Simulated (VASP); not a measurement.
# Si5Ge (Amm2) in VASP: single point with PBE

Aim: the single point of Si5Ge with PBE.

All numbers are computed with VASP 6.6.1; they aren't measurements. Logs are shortened: lines on timing, memory, paths and dates and some standing lists are left out, and cuts for length are marked.

### 1 The cell of the first run

The structure is orthorhombic, space group Amm2 (No. 38). Conventional cell: a = 5.187 Å, b = 3.578 Å, c = 10.863 Å, α = 90.00°, β = 90.00°, γ = 90.00°. Si (site symmetry mm2) has 14 Si at 2.54 to 3.63 Å and 4 Ge at 3.71 Å within 3.8 Å. Si (site symmetry mm2) has 6 Si at 2.52 to 2.61 Å within 3.3 Å. Within 3.3 Å of Si (site symmetry mm2) lie 4 Si at 2.52 to 2.54 Å and 2 Ge at 2.60 Å. Within 3.2 Å of Si (site symmetry mm2) lie 4 Si at 2.42 to 2.61 Å and 2 Ge at 2.61 Å. Within 3.2 Å of Si (site symmetry mm2) lie 4 Si at 2.42 to 2.59 Å and 2 Ge at 2.61 Å. Ge (site symmetry mm2) has 16 Si at 2.60 to 3.71 Å and 2 Ge at 3.58 Å within 3.8 Å.

The cell was generated, and may not be a known phase.

### 2 Single point, PBE

INCAR

```
PREC = Accurate
ENCUT = 500
EDIFF = 1E-6
ISMEAR = 0
SIGMA = 0.2
LREAL = F
LASPH = T
NELM = 120
ALGO = Normal
ISIF = 2
LWAVE = F
LCHARG = F
GGA = PE
NBANDS = 26
GGA_COMPAT = F
```

KPOINTS

```
Automatic mesh
0
Gamma
  4 5 5
```

POSCAR

```
Si5Ge
1.0
    5.1868808326      0.0000000000      0.0000000000
    0.0000000000      1.7890397682      5.4314016066
    0.0000000000     -1.7890397682      5.4314016066
Si Ge
5 1
Direct
    0.0000000000      0.9504022809      0.9504022809
    0.0000000000      0.6205512435      0.6205512435
    0.0000000000      0.2842402387      0.2842402387
    0.5000000000      0.5956462770      0.5956462770
    0.5000000000      0.9455229369      0.9455229369
    0.5000000000      0.2702989630      0.2702989630
```

Potentials or basis: VASP PAW PBE potentials, release 64 (Si, Ge_d).

Launch:

```sh
> cat potpaw_PBE.64/Si/POTCAR potpaw_PBE.64/Ge_d/POTCAR > POTCAR
> mpirun -np 1 vasp_std > vasp.out
```

OUTCAR:

```text
PREC = Accurate
   ENCUT = 500
   EDIFF = 1E-6
   ISMEAR = 0
   LREAL = F
   LASPH = T
   NELM = 120
   ISIF = 2
   GGA = PE

 ion  position               nearest neighbor table
   1  0.000  0.950  0.950-   3 2.54   3 2.54   2 2.57   2 2.57   5 2.59   5 2.59
   2  0.000  0.621  0.621-   3 2.52   3 2.52   1 2.57   1 2.57   4 2.61   4 2.61
   3  0.000  0.284  0.284-   2 2.52   2 2.52   1 2.54   1 2.54   6 2.60   6 2.60
   4  0.500  0.596  0.596-   5 2.42   5 2.42   2 2.61   2 2.61   6 2.61   6 2.61
   5  0.500  0.946  0.946-   4 2.42   4 2.42   1 2.59   1 2.59   6 2.61   6 2.61
   6  0.500  0.270  0.270-   3 2.60   3 2.60   4 2.61   4 2.61   5 2.61   5 2.61

  LATTYP: Found a base centered orthorhombic cell.
 ALAT       =     3.5780795364
 B/A-ratio  =     3.0359311756
 C/A-ratio  =     1.4496270359

  Lattice vectors:

 A1 = (   0.0000000000,   1.7890397682,  -5.4314016066)
 A2 = (   0.0000000000,   1.7890397682,   5.4314016066)
 A3 = (   5.1868808326,   0.0000000000,   0.0000000000)

Analysis of symmetry for initial positions (statically):
=====================================================================
 Subroutine PRICEL returns:
 Original cell was already a primitive cell.

 Routine SETGRP: Setting up the symmetry group for a
 base centered orthorhombic supercell.

 Subroutine GETGRP returns: Found  4 space group operations
 (whereof  4 operations were pure point group operations)
 out of a pool of  8 trial point group operations.

The static configuration has the point symmetry C_2v.

Analysis of symmetry for dynamics (positions and initial velocities):
=====================================================================
 Subroutine PRICEL returns:
 Original cell was already a primitive cell.

 Routine SETGRP: Setting up the symmetry group for a
 base centered orthorhombic supercell.

 Subroutine GETGRP returns: Found  4 space group operations
 (whereof  4 operations were pure point group operations)
 out of a pool of  8 trial point group operations.

The dynamic configuration has the point symmetry C_2v.

 Subroutine INISYM returns: Found  4 space group operations
 (whereof  4 operations are pure point group operations),
 and found     1 'primitive' translations

----------------------------------------------------------------------------------------

                                     Primitive cell

  volume of cell :     100.8018

  direct lattice vectors                    reciprocal lattice vectors
     5.186880833  0.000000000  0.000000000     0.192794096  0.000000000  0.000000000
     0.000000000  1.789039768  5.431401607     0.000000000  0.279479534  0.092057269
     0.000000000 -1.789039768  5.431401607     0.000000000 -0.279479534  0.092057269

  length of vectors
     5.186880833  5.718460169  5.718460169     0.192794096  0.294250489  0.294250489

  position of ions in fractional coordinates (direct lattice)
     0.000000000  0.950402281  0.950402281
     0.000000000  0.620551244  0.620551244
     0.000000000  0.284240239  0.284240239
     0.500000000  0.595646277  0.595646277
     0.500000000  0.945522937  0.945522937
     0.500000000  0.270298963  0.270298963

  ion indices of the primitive-cell ions
   primitive index   ion index
                 1           1
                 2           2
                 3           3
                 4           4
                 5           5
                 6           6

----------------------------------------------------------------------------------------

 KPOINTS: Automatic mesh

Automatic generation of k-mesh.
 Grid dimensions read from file:
 generate k-points for:    4    5    5

 Generating k-lattice:

  Cartesian coordinates                     Fractional coordinates (reciprocal lattice)
     0.048198524  0.000000000  0.000000000     0.250000000  0.000000000  0.000000000
     0.000000000  0.055895907  0.018411454     0.000000000  0.200000000 -0.000000000
     0.000000000 -0.055895907  0.018411454     0.000000000 -0.000000000  0.200000000

  Length of vectors
     0.048198524  0.058850098  0.058850098

  Shift w.r.t. Gamma in fractional coordinates (k-lattice)
     0.000000000  0.000000000  0.000000000

 Subroutine IBZKPT returns following result:
 ===========================================

 Found     27 irreducible k-points:

 Following reciprocal coordinates:
            Coordinates               Weight
  0.000000  0.000000  0.000000      1.000000
  0.250000  0.000000  0.000000      2.000000
  0.500000  0.000000  0.000000      1.000000
  0.000000  0.200000 -0.000000      4.000000
  0.250000  0.200000 -0.000000      8.000000
  0.500000  0.200000 -0.000000      4.000000
[... 16 lines left out ...]
  0.250000  0.400000  0.400000      4.000000
  0.500000  0.400000  0.400000      2.000000
 [... further k-points ...]
   k-points           NKPTS =     27   k-points in BZ     NKDIM =     27   number of bands    NBANDS=     26
   number of dos      NEDOS =    301   number of ions     NIONS =      6
   total plane-waves  NPLWV =  70560
   dimension x,y,z NGX =    40 NGY =   42 NGZ =   42
   dimension x,y,z NGXF=    80 NGYF=   84 NGZF=   84
   ions per type =               5   1
   NGX,Y,Z   is equivalent  to a cutoff of  12.82, 12.21, 12.21 a.u.
   NGXF,Y,Z  is equivalent  to a cutoff of  25.64, 24.42, 24.42 a.u.
 SYSTEM =  unknown system
   PREC   = accura    normal or accurate (medium, high low for compatibility)
   ISTART =      0    job   : 0-new  1-cont  2-samecut
   ICHARG =      2    charge: 1-file 2-atom 10-const
   ISPIN  =      1    spin polarized calculation?
   LNONCOLLINEAR =      F non collinear calculations
   LSORBIT =      F    spin-orbit coupling
   LASPH  =      T    aspherical Exc in radial PAW
   ENCUT  =  500.0 eV  36.75 Ry    6.06 a.u.   9.46 10.43 10.43*2*pi/ulx,y,z
   NELM   =    120;   NELMIN=  2; NELMDL= -5     # of ELM steps
   EDIFF  = 0.1E-05   stopping-criterion for ELM
   LREAL  =      F    real-space projection
   EDIFFG = 0.1E-04   stopping-criterion for IOM
   NSW    =      0    number of steps for IOM
   IBRION =     -1    ionic relax: 0-MD 1-quasi-New 2-CG
   NFREE  =      0    steps in history (QN), initial steepest desc. (CG)
   ISIF   =      2    stress and relaxation
   ISYM   =      2    0-nonsym 1-usesym 2-fastsym
   POTIM  = 0.5000    time-step for ionic-motion
   TEBEG  =    0.0;   TEEND  =   0.0 temperature during run
   PSTRESS=    0.0 pullay stress
   NELECT =      34.0000    total number of electrons
   NUPDOWN=      -1.0000    fix difference up-down
   EMIN   =  10.00;   EMAX   =-10.00  energy-range for DOS
   EFERMI =   0.00;   METHOD = LEGACY
   ISMEAR =     0;   SIGMA  =   0.20  broadening in eV -4-tet -1-fermi 0-gaus
   EFERMI_NEDOS =   21; number of points for ismear=-14 and -15
   IALGO  =     38    algorithm
   IMIX   =      4    mixing-type and parameters
     AMIX     =   0.40;   BMIX     =  1.00
     AMIX_MAG =   1.60;   BMIX_MAG =  1.00
  volume/ion in A,a.u.               =      16.80       113.37
  Fermi-wavevector in a.u.,A,eV,Ry     =   1.139581  2.153495 17.669126  1.298644
  Thomas-Fermi vector in A             =   2.276284
   LORBIT       =      0    0 simple, 1 ext, 2 COOP (PROOUT), +10 PAW based schemes
   GGA     = PE    functional components
   LHFCALC =     F    Hartree Fock is set to
   AEXX    =    0.0000 exact exchange contribution
   IVDW    =     0    specifies the selected vdW correction
   LEPSILON=     F    determine dielectric tensor
   LRPA    =     F    only Hartree local field effects (RPA)
 non-spin polarized calculation
 Gauss-broadening in eV      SIGMA  =   0.20
  energy-cutoff  :      500.00
  volume of cell :      100.80
 maximum number of plane-waves:      2583
 NGX is ok and might be reduce to    40
   NGX = 19   NGY = 21   NGZ = 21

 number of electron      34.0000002 magnetization

 Free energy of the ion-electron system (eV)
  ---------------------------------------------------
  ext. energy  EPLUGINS =         0.00000000
  ---------------------------------------------------
  free energy    TOTEN  =       -29.43987444 eV

  energy without entropy =      -29.35970577  energy(sigma->0) =      -29.39979011

 E-fermi :   7.6819     XC(G=0): -10.6870

 val. band max:        7.6747253361   @ k =   0.5000   0.4000  -0.0000
 cond. band min:       7.6938889885   @ k =   0.2500  -0.4000   0.2000
 fundamental gap:      0.0191636524
 Fermi energy:         7.6818546251

 k-point     1 :       0.0000    0.0000    0.0000
  band No.  band energies     occupation
      1     -16.7231      2.00000
      2     -16.7156      2.00000
      3     -16.7034      2.00000
      4     -16.6829      2.00000
      5     -16.6819      2.00000
      6      -5.3002      2.00000
[... 18 lines left out ...]
     25      14.4004      0.00000
     26      14.6643      0.00000

 k-point     2 :       0.2500    0.0000    0.0000
  band No.  band energies     occupation
      1     -16.7231      2.00000
      2     -16.7152      2.00000
      3     -16.7032      2.00000
      4     -16.6829      2.00000
      5     -16.6819      2.00000
      6      -4.9750      2.00000
[... 18 lines left out ...]
     25      14.9741      0.00000
     26      15.6097      0.00000

 k-point     3 :       0.5000    0.0000    0.0000
  band No.  band energies     occupation
      1     -16.7231      2.00000
      2     -16.7148      2.00000
      3     -16.7029      2.00000
      4     -16.6829      2.00000
      5     -16.6820      2.00000
      6      -4.1619      2.00000
[... 572 lines left out ...]
 k-point    23 :       0.2500    0.4000    0.4000
  band No.  band energies     occupation
      1     -16.7231      2.00000
      2     -16.7152      2.00000
      3     -16.7029      2.00000
      4     -16.6829      2.00000
      5     -16.6820      2.00000
      6      -4.2035      2.00000
[... 18 lines left out ...]
     25      12.4042      0.00000
     26      13.2239      0.00000

 k-point    24 :       0.5000    0.4000    0.4000
  band No.  band energies     occupation
      1     -16.7231      2.00000
      2     -16.7148      2.00000
      3     -16.7026      2.00000
      4     -16.6829      2.00000
      5     -16.6821      2.00000
      6      -3.3908      2.00000
[... 18 lines left out ...]
     25      12.2469      0.00000
     26      12.5819      0.00000

 [... further k-points ...]

------------------------ aborting loop because EDIFF is reached ----------------------------------------

  FORCE on cell =-STRESS in cart. coord.  units (eV):
  Direction    XX          YY          ZZ          XY          YZ          ZX
  --------------------------------------------------------------------------------------
  -------------------------------------------------------------------------------------
  Total        0.2248153      0.1166384     -0.0020002      0.0000000      0.0000000      0.0000000
  in kB        3.5732905      1.8538895     -0.0317918      0.0000000      0.0000000      0.0000000
  external PRESSURE =       1.7984627 kB  Pullay stress =       0.0000000 kB

 VOLUME and BASIS-vectors are now :
 -----------------------------------------------------------------------------
  energy-cutoff  :      500.00
  volume of cell :      100.80
      direct lattice vectors                 reciprocal lattice vectors
     5.186880833  0.000000000  0.000000000     0.192794096  0.000000000  0.000000000
     0.000000000  1.789039768  5.431401607     0.000000000  0.279479534  0.092057269
     0.000000000 -1.789039768  5.431401607     0.000000000 -0.279479534  0.092057269

 POSITION                                       TOTAL-FORCE (eV/Angst)
 -----------------------------------------------------------------------------------
      0.00000      0.00000     10.32403         0.000000      0.000000     -0.006710
      0.00000      0.00000      6.74093         0.000000      0.000000     -0.014578
      0.00000      0.00000      3.08765         0.000000      0.000000      0.010282
      2.59344      0.00000      6.47039         0.000000      0.000000      0.003200
      2.59344      0.00000     10.27103         0.000000      0.000000      0.012982
      2.59344      0.00000      2.93620         0.000000      0.000000     -0.005176
 -----------------------------------------------------------------------------------
    total drift:                               -0.000000      0.000000     -0.000244

  FREE ENERGIE OF THE ION-ELECTRON SYSTEM (eV)
  ---------------------------------------------------
  free  energy   TOTEN  =       -29.4398744422 eV

  energy  without entropy=      -29.3597057679  energy(sigma->0) =      -29.39979011
```

Wall time 2.1 min (1 thread of Intel Xeon 8481C, shared host); peak memory 0.26 GiB.

Results:

```
Free energy            : -29.4399 eV
Pressure               : 0.2 GPa
Largest force          : 0.015 eV/Å
Band gap on the k mesh : zero (bands 17 and 18 overlap by 2.74 eV)
```

Forces in eV/Å, atoms in the order of the input:
```
Si   0.000  0.000 -0.007
Si   0.000  0.000 -0.015
Si   0.000  0.000  0.010
Si   0.000  0.000  0.003
Si   0.000  0.000  0.013
Ge   0.000  0.000 -0.005
```

Caveat: the k points lie up to 0.37 Å⁻¹ apart, too coarse for converged energies and pressures of a metal.
